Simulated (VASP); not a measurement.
# Si24H8Cl in VASP: single point with PBE+D3(BJ)

Aim: the single point of Si24H8Cl with PBE+D3(BJ).

All numbers are computed with VASP 6.6.1; they aren't measurements. Logs are shortened: lines on timing, memory, paths and dates and some standing lists are left out, and cuts for length are marked.

### 1 The cell of the first run

The cell holds a slab with vacuum, 66 atoms: a = 10.862 Å, b = 10.862 Å, c = 23.428 Å, α = 90.00°, β = 90.00°, γ = 90.00°.

### 2 Single point, PBE+D3(BJ)

Input file INCAR:

```
  ALGO = Normal
  EDIFF = 1E-6
  ENCUT = 400
  GGA = PE
  GGA_COMPAT = F
  ISIF = 2
  ISMEAR = 0
  IVDW = 12
  LASPH = T
  LCHARG = F
  LREAL = Auto
  LWAVE = F
  NBANDS = 150
  NELM = 120
  NELMDL = -8
  PREC = Accurate
  SIGMA = 0.03
```

Input file KPOINTS:

```
k-points
0
Gamma
  1 1 1
```

Input file POSCAR:

```
Si24H8Cl
1.0
    7.6805938572      7.6805938572      0.0000000000
   -7.6805938572      7.6805938572      0.0000000000
    0.0000000000      0.0000000000     23.4276500000
Si H Cl
48 16 2
Direct
    0.7047416400      0.2968213500      0.4181816000
    0.8075087000      0.6997858800      0.4156768500
    0.0510449100      0.9483639000      0.4308820300
    0.3005682100      0.1999944200      0.4187905400
    0.9522389100      0.5482363500      0.4456685100
    0.2040845500      0.8017512500      0.4307514900
    0.4494583800      0.0472055700      0.4418309300
    0.5524497300      0.4509267200      0.4441497600
    0.8765924300      0.3677268900      0.3773862400
    0.8776279100      0.8783590400      0.3792092100
    0.1260411500      0.1254359300      0.3761908000
    0.3704520900      0.3781889800      0.3775278600
    0.1297509400      0.6249454900      0.3768316600
    0.3723618100      0.8735425900      0.3755092600
    0.6254775100      0.1321421100      0.3766750200
    0.6216977800      0.6234088700      0.3783232500
   -0.0035673800      0.2527364200      0.3182259400
   -0.0002419800      0.7482468000      0.3178607800
    0.2507814800      0.0008915600      0.3194578000
    0.4993519100      0.2481704700      0.3189081200
    0.2479845000      0.5006111000      0.3183313600
    0.4969751200      0.7537178900      0.3188581300
    0.7477200700      0.0040875400      0.3182107900
    0.7515253400      0.5013224500      0.3195377900
    0.8748136400      0.1203632000      0.2619328100
    0.8719619400      0.6246367700      0.2606763600
    0.1245012400      0.8757181400      0.2599255800
    0.3776687200      0.1241501400      0.2594503800
    0.1316091400      0.3757961000      0.2629270700
    0.3725574600      0.6232602400      0.2627678600
    0.6266000100      0.8781748000      0.2616843000
    0.6276033200      0.3737886200      0.2623223900
    0.7535082600      0.2534672500      0.2036250900
    0.7544628200      0.7528926700      0.2017367200
   -0.0005880200      0.0043744300      0.2019603500
    0.2529880500      0.2453963700      0.2025054300
    0.0066468600      0.4991359500      0.2058540600
    0.2500875300      0.7465485700      0.2059084900
    0.5010437700      0.0020905800      0.2046755700
    0.5008965500      0.5015020100      0.2046435000
    0.8750000000      0.3750000000      0.1455075500
    0.8750000000      0.8750000000      0.1455075500
    0.1250000000      0.1250000000      0.1455075500
    0.3750000000      0.3750000000      0.1455075500
    0.1250000000      0.6250000000      0.1455075500
    0.3750000000      0.8750000000      0.1455075500
    0.6250000000      0.1250000000      0.1455075500
    0.6250000000      0.6250000000      0.1455075500
    0.9516281900      0.2983718100      0.1067115100
    0.7983718100      0.4516281900      0.1067115100
    0.9516281900      0.7983718100      0.1067115100
    0.7983718100      0.9516281900      0.1067115100
    0.2016281900      0.0483718100      0.1067115100
    0.0483718100      0.2016281900      0.1067115100
    0.4516281900      0.2983718100      0.1067115100
    0.2983718100      0.4516281900      0.1067115100
    0.2016281900      0.5483718100      0.1067115100
    0.0483718100      0.7016281900      0.1067115100
    0.4516281900      0.7983718100      0.1067115100
    0.2983718100      0.9516281900      0.1067115100
    0.7016281900      0.0483718100      0.1067115100
    0.5483718100      0.2016281900      0.1067115100
    0.7016281900      0.5483718100      0.1067115100
    0.5483718100      0.7016281900      0.1067115100
    0.2465410800      0.7488964100      0.5168879200
    0.0022732100      1.0007413600      0.5172723800
```

Potentials or basis: VASP PAW PBE potentials, release 64 (Si, H, Cl).

Started as:

```sh
cat potpaw_PBE.64/Si/POTCAR potpaw_PBE.64/H/POTCAR potpaw_PBE.64/Cl/POTCAR > POTCAR
mpirun -np 1 vasp_gam > vasp.out
```

OUTCAR:

```text
EDIFF = 1E-6
   ENCUT = 400
   GGA = PE
   ISIF = 2
   ISMEAR = 0
   IVDW = 12
   LASPH = T
   LREAL = Auto
   NELM = 120
   NELMDL = -8
   PREC = Accurate
 IVDW          = 12

 ion  position               nearest neighbor table
   1  0.705  0.297  0.418-  15 2.21   9 2.23   8 2.43
   2  0.808  0.700  0.416-  10 2.25  16 2.35   5 2.38  18 3.14
   3  0.051  0.948  0.431-  66 2.17   6 2.30  10 2.36  11 2.45
   4  0.301  0.200  0.419-  11 2.29  12 2.29   7 2.38
   5  0.952  0.548  0.446-   2 2.38  13 2.65   9 2.66
   6  0.204  0.802  0.431-  65 2.15   3 2.30  14 2.37  13 2.44
   7  0.449  0.047  0.442-   4 2.38  14 2.58  15 2.61
   8  0.552  0.451  0.444-   1 2.43  16 2.54  12 2.64
   9  0.877  0.368  0.377-   1 2.23  17 2.27  24 2.41   5 2.66
  10  0.878  0.878  0.379-   2 2.25   3 2.36  18 2.41  23 2.43
  11  0.126  0.125  0.376-   4 2.29  19 2.33  17 2.40   3 2.45
  12  0.370  0.378  0.378-   4 2.29  21 2.34  20 2.42   8 2.64
  13  0.130  0.625  0.377-  21 2.31  18 2.39   6 2.44   5 2.65
  14  0.372  0.874  0.376-  22 2.30  19 2.32   6 2.37   7 2.58
  15  0.625  0.132  0.377-   1 2.21  20 2.30  23 2.36   7 2.61
  16  0.622  0.623  0.378-   2 2.35  24 2.38  22 2.40   8 2.54
  17  0.996  0.253  0.318-   9 2.27  25 2.36  29 2.37  11 2.40
  18  1.000  0.748  0.318-  26 2.35  27 2.37  13 2.39  10 2.41   2 3.14
  19  0.251  0.001  0.319-  14 2.32  11 2.33  28 2.38  27 2.38
  20  0.499  0.248  0.319-  15 2.30  28 2.35  32 2.36  12 2.42
  21  0.248  0.501  0.318-  29 2.26  30 2.30  13 2.31  12 2.34
  22  0.497  0.754  0.319-  14 2.30  30 2.36  31 2.37  16 2.40
  23  0.748  0.004  0.318-  25 2.29  31 2.31  15 2.36  10 2.43
  24  0.752  0.501  0.320-  26 2.33  32 2.35  16 2.38   9 2.41
[... 22 lines left out ...]
  47  0.625  0.125  0.146-  61 1.49  62 1.49  39 2.35  33 2.40
  48  0.625  0.625  0.146-  63 1.49  64 1.49  40 2.35  34 2.38
  49  0.952  0.298  0.107-  41 1.49
  50  0.798  0.452  0.107-  41 1.49
  51  0.952  0.798  0.107-  42 1.49
  52  0.798  0.952  0.107-  42 1.49
  53  0.202  0.048  0.107-  43 1.49
  54  0.048  0.202  0.107-  43 1.49
[... 10 lines left out ...]
  65  0.247  0.749  0.517-   6 2.15
  66  0.002  0.001  0.517-   3 2.17

  LATTYP: Found a simple tetragonal cell.
 ALAT       =    10.8619999999
 C/A-ratio  =     2.1568449641

  Lattice vectors:

 A1 = (   7.6805938572,   7.6805938572,   0.0000000000)
 A2 = (  -7.6805938572,   7.6805938572,   0.0000000000)
 A3 = (   0.0000000000,   0.0000000000,  23.4276500000)

Analysis of symmetry for initial positions (statically):
=====================================================================
 Subroutine PRICEL returns:
 Original cell was already a primitive cell.

 Routine SETGRP: Setting up the symmetry group for a
 simple tetragonal supercell.

 Subroutine GETGRP returns: Found  1 space group operations
 (whereof  1 operations were pure point group operations)
 out of a pool of 16 trial point group operations.

The static configuration has the point symmetry C_1 .

Analysis of symmetry for dynamics (positions and initial velocities):
=====================================================================
 Subroutine PRICEL returns:
 Original cell was already a primitive cell.

 Routine SETGRP: Setting up the symmetry group for a
 simple tetragonal supercell.

 Subroutine GETGRP returns: Found  1 space group operations
 (whereof  1 operations were pure point group operations)
 out of a pool of 16 trial point group operations.

The dynamic configuration has the point symmetry C_1 .

 Subroutine INISYM returns: Found  1 space group operations
 (whereof  1 operations are pure point group operations),
 and found     1 'primitive' translations

----------------------------------------------------------------------------------------

                                     Primitive cell

  volume of cell :    2764.0655

  direct lattice vectors                    reciprocal lattice vectors
     7.680593857  7.680593857  0.000000000     0.065099133  0.065099133  0.000000000
    -7.680593857  7.680593857  0.000000000    -0.065099133  0.065099133  0.000000000
     0.000000000  0.000000000 23.427650000     0.000000000  0.000000000  0.042684606

  length of vectors
    10.862000000 10.862000000 23.427650000     0.092064077  0.092064077  0.042684606

  position of ions in fractional coordinates (direct lattice)
     0.704741640  0.296821350  0.418181600
     0.807508700  0.699785880  0.415676850
     0.051044910  0.948363900  0.430882030
     0.300568210  0.199994420  0.418790540
     0.952238910  0.548236350  0.445668510
     0.204084550  0.801751250  0.430751490
[... 58 lines left out ...]
     0.246541080  0.748896410  0.516887920
     0.002273210  0.000741360  0.517272380

  ion indices of the primitive-cell ions
   primitive index   ion index
                 1           1
                 2           2
                 3           3
                 4           4
                 5           5
                 6           6
[... 58 lines left out ...]
                65          65
                66          66

----------------------------------------------------------------------------------------

 KPOINTS: k-points

Automatic generation of k-mesh.
 Grid dimensions read from file:
 generate k-points for:    1    1    1

 Generating k-lattice:

  Cartesian coordinates                     Fractional coordinates (reciprocal lattice)
     0.065099133  0.065099133  0.000000000     1.000000000  0.000000000  0.000000000
    -0.065099133  0.065099133  0.000000000     0.000000000  1.000000000  0.000000000
     0.000000000  0.000000000  0.042684606     0.000000000  0.000000000  1.000000000

  Length of vectors
     0.092064077  0.092064077  0.042684606

  Shift w.r.t. Gamma in fractional coordinates (k-lattice)
     0.000000000  0.000000000  0.000000000

 Subroutine IBZKPT returns following result:
 ===========================================

 Found      1 irreducible k-points:

 Following reciprocal coordinates:
            Coordinates               Weight
  0.000000  0.000000  0.000000      1.000000
   k-points           NKPTS =      1   k-points in BZ     NKDIM =      1   number of bands    NBANDS=    150
   number of dos      NEDOS =    301   number of ions     NIONS =     66
   total plane-waves  NPLWV = 829440
   dimension x,y,z NGX =    72 NGY =   72 NGZ =  160
   dimension x,y,z NGXF=   144 NGYF=  144 NGZF=  320
   ions per type =              48  16   2
   NGX,Y,Z   is equivalent  to a cutoff of  11.02, 11.02, 11.35 a.u.
   NGXF,Y,Z  is equivalent  to a cutoff of  22.04, 22.04, 22.71 a.u.
 SYSTEM =  unknown system
   PREC   = accura    normal or accurate (medium, high low for compatibility)
   ISTART =      0    job   : 0-new  1-cont  2-samecut
   ICHARG =      2    charge: 1-file 2-atom 10-const
   ISPIN  =      1    spin polarized calculation?
   LNONCOLLINEAR =      F non collinear calculations
   LSORBIT =      F    spin-orbit coupling
   LASPH  =      T    aspherical Exc in radial PAW
   ENCUT  =  400.0 eV  29.40 Ry    5.42 a.u.  17.71 17.71 38.20*2*pi/ulx,y,z
   NELM   =    120;   NELMIN=  2; NELMDL= -8     # of ELM steps
   EDIFF  = 0.1E-05   stopping-criterion for ELM
   LREAL  =      T    real-space projection
   EDIFFG = 0.1E-04   stopping-criterion for IOM
   NSW    =      0    number of steps for IOM
   IBRION =     -1    ionic relax: 0-MD 1-quasi-New 2-CG
   NFREE  =      0    steps in history (QN), initial steepest desc. (CG)
   ISIF   =      2    stress and relaxation
   ISYM   =      2    0-nonsym 1-usesym 2-fastsym
   POTIM  = 0.5000    time-step for ionic-motion
   TEBEG  =    0.0;   TEEND  =   0.0 temperature during run
   PSTRESS=    0.0 pullay stress
   NELECT =     222.0000    total number of electrons
   NUPDOWN=      -1.0000    fix difference up-down
   EMIN   =  10.00;   EMAX   =-10.00  energy-range for DOS
   EFERMI =   0.00;   METHOD = LEGACY
   ISMEAR =     0;   SIGMA  =   0.03  broadening in eV -4-tet -1-fermi 0-gaus
   EFERMI_NEDOS =   21; number of points for ismear=-14 and -15
   IALGO  =     38    algorithm
   IMIX   =      4    mixing-type and parameters
     AMIX     =   0.40;   BMIX     =  1.00
     AMIX_MAG =   1.60;   BMIX_MAG =  1.00
  volume/ion in A,a.u.               =      41.88       282.62
  Fermi-wavevector in a.u.,A,eV,Ry     =   0.706333  1.334776  6.788039  0.498907
  Thomas-Fermi vector in A             =   1.792086
   LORBIT       =      0    0 simple, 1 ext, 2 COOP (PROOUT), +10 PAW based schemes
   GGA     = PE    functional components
   LHFCALC =     F    Hartree Fock is set to
   AEXX    =    0.0000 exact exchange contribution
   IVDW    =    12    specifies the selected vdW correction
   LEPSILON=     F    determine dielectric tensor
   LRPA    =     F    only Hartree local field effects (RPA)
 non-spin polarized calculation
 Gauss-broadening in eV      SIGMA  =   0.03
  energy-cutoff  :      400.00
  volume of cell :     2764.07
 maximum number of plane-waves:     25105
 NGX is ok and might be reduce to    70

 number of electron     221.9999966 magnetization

 Free energy of the ion-electron system (eV)
  ---------------------------------------------------
  ext. energy  EPLUGINS =         0.00000000
  ---------------------------------------------------
  free energy    TOTEN  =      -305.48306134 eV

  energy without entropy =     -305.47159104  energy(sigma->0) =     -305.47732619

 E-fermi :  -0.9298     XC(G=0):  -4.2677

 val. band max:       -0.9609757120   @ k =   0.0000   0.0000   0.0000
 cond. band min:      -0.8985578823   @ k =   0.0000   0.0000   0.0000
 fundamental gap:      0.0624178297
 Fermi energy:        -0.9297667972

 k-point     1 :       0.0000    0.0000    0.0000
  band No.  band energies     occupation
      1     -16.5443      2.00000
      2     -16.4062      2.00000
      3     -12.6450      2.00000
      4     -11.7226      2.00000
      5     -11.6927      2.00000
      6     -11.6620      2.00000
[... 115 lines left out ...]
    122       0.9627      0.00000
    123       0.9826      0.00000
 [bands above 123 left out]

------------------------ aborting loop because EDIFF is reached ----------------------------------------

 Edisp (eV)  -12.85598

 E8    (eV) :    -5.3564

  FORCE on cell =-STRESS in cart. coord.  units (eV):
  Direction    XX          YY          ZZ          XY          YZ          ZX
  --------------------------------------------------------------------------------------
  -------------------------------------------------------------------------------------
  Total      20.36883    -0.27862   -13.96799     0.08959    -1.82124     0.53051
  in kB      11.80670    -0.16150    -8.09648     0.05193    -1.05567     0.30751
  external pressure =        1.18 kB  Pullay stress =        0.00 kB

 VOLUME and BASIS-vectors are now :
 -----------------------------------------------------------------------------
  energy-cutoff  :      400.00
  volume of cell :     2764.07
      direct lattice vectors                 reciprocal lattice vectors
     7.680593857  7.680593857  0.000000000     0.065099133  0.065099133  0.000000000
    -7.680593857  7.680593857  0.000000000    -0.065099133  0.065099133  0.000000000
     0.000000000  0.000000000 23.427650000     0.000000000  0.000000000  0.042684606

 POSITION                                       TOTAL-FORCE (eV/Angst)
 -----------------------------------------------------------------------------------
      3.13307      7.69260      9.79701        -0.691100      0.329055     -0.311262
      0.82738     11.57692      9.73833         0.219929     -0.936095     -0.508169
     -6.89194      7.67605     10.09455        -1.785609      0.477340      0.351441
      0.77247      3.84462      9.81128         0.472594      0.132492     -0.680496
      3.10298     11.52454     10.44097         0.936595      0.044564     -0.825620
     -4.59044      7.72542     10.09150         2.069843     -0.483804     -0.006131
[... 58 lines left out ...]
     -3.85839      7.64555     12.10947        -0.329316      0.099816     -0.826341
      0.01177      0.02315     12.11848         0.374175     -0.020048     -0.946833
 -----------------------------------------------------------------------------------
    total drift:                                0.000612     -0.002272     -0.020111

  FREE ENERGIE OF THE ION-ELECTRON SYSTEM (eV)
  ---------------------------------------------------
  free  energy   TOTEN  =      -318.3390410983 eV

  energy  without entropy=     -318.3275707943  energy(sigma->0) =     -318.33330595
```

It took 20 min on 1 thread of Oxide Virtual Turin-like, shared host; peak memory 1.4 GiB.

What came out:

```yaml
Free_energy: -318.3390 eV
Largest_force: 2.140 eV/Å
Dispersion_energy_per_atom: -0.195 eV
```

Forces on the atoms (eV/Å):
```
Si  -0.691  0.329 -0.311
Si   0.220 -0.936 -0.508
Si  -1.786  0.477  0.351
Si   0.473  0.132 -0.680
Si   0.937  0.045 -0.826
Si   2.070 -0.484 -0.006
Si   0.727  0.197 -0.751
Si  -0.849 -0.141 -0.720
Si  -1.160  1.424  0.837
Si  -0.130  0.502 -0.484
Si  -0.102 -0.822  0.416
Si   1.065  0.905  0.641
Si  -1.819 -0.439  1.037
Si  -1.351  0.767  1.274
Si   0.276 -1.788  0.528
Si   0.439 -0.118  0.544
Si   0.968  0.035  0.221
Si   0.259  0.131 -0.145
Si   0.292 -0.074 -0.997
Si  -0.663  0.173 -0.346
Si   0.199  0.437  1.063
Si   0.750 -0.093  0.377
Si   0.353 -0.103  1.326
Si   0.040 -0.337 -0.052
Si  -0.493  0.734 -0.439
Si   0.459  0.406 -0.035
Si  -0.507  0.025  0.132
Si  -0.189 -0.261  0.762
Si   0.227 -1.004 -0.529
Si   0.332  0.535 -0.142
Si   0.339 -0.425 -0.201
Si  -0.517  0.003 -0.062
Si   0.212 -0.768 -0.104
Si  -0.243 -0.927  0.329
Si   0.643 -0.457  0.079
Si  -0.504  0.326  0.013
Si  -0.592 -0.489 -0.701
Si  -0.392  0.286 -1.002
Si   0.343 -0.231 -0.849
Si   0.254 -0.220 -0.202
Si   0.238  0.692  0.235
Si  -0.134  0.659 -0.332
Si  -0.189  0.101 -0.256
Si  -0.038  0.195  0.165
Si   0.182  0.125  0.234
Si   0.183 -0.113  0.527
Si   0.020  0.378  0.273
Si  -0.175  0.208  0.143
H   -0.284 -0.034  0.029
H    0.254  0.040  0.101
H   -0.268  0.009  0.064
H    0.282 -0.078  0.024
H   -0.259 -0.035  0.076
H    0.279  0.093  0.035
H   -0.262  0.042  0.048
H    0.277 -0.035  0.063
H   -0.291  0.016  0.037
H    0.258 -0.018  0.104
H   -0.284  0.012  0.054
H    0.260 -0.016  0.095
H   -0.272 -0.016  0.058
H    0.265 -0.023  0.054
H   -0.264 -0.033  0.073
H    0.290  0.000  0.033
Cl  -0.329  0.100 -0.826
Cl   0.374 -0.020 -0.947
```

Caveat: the k points lie up to 0.58 Å⁻¹ apart; there is no dipole correction, which matters where the two faces differ.
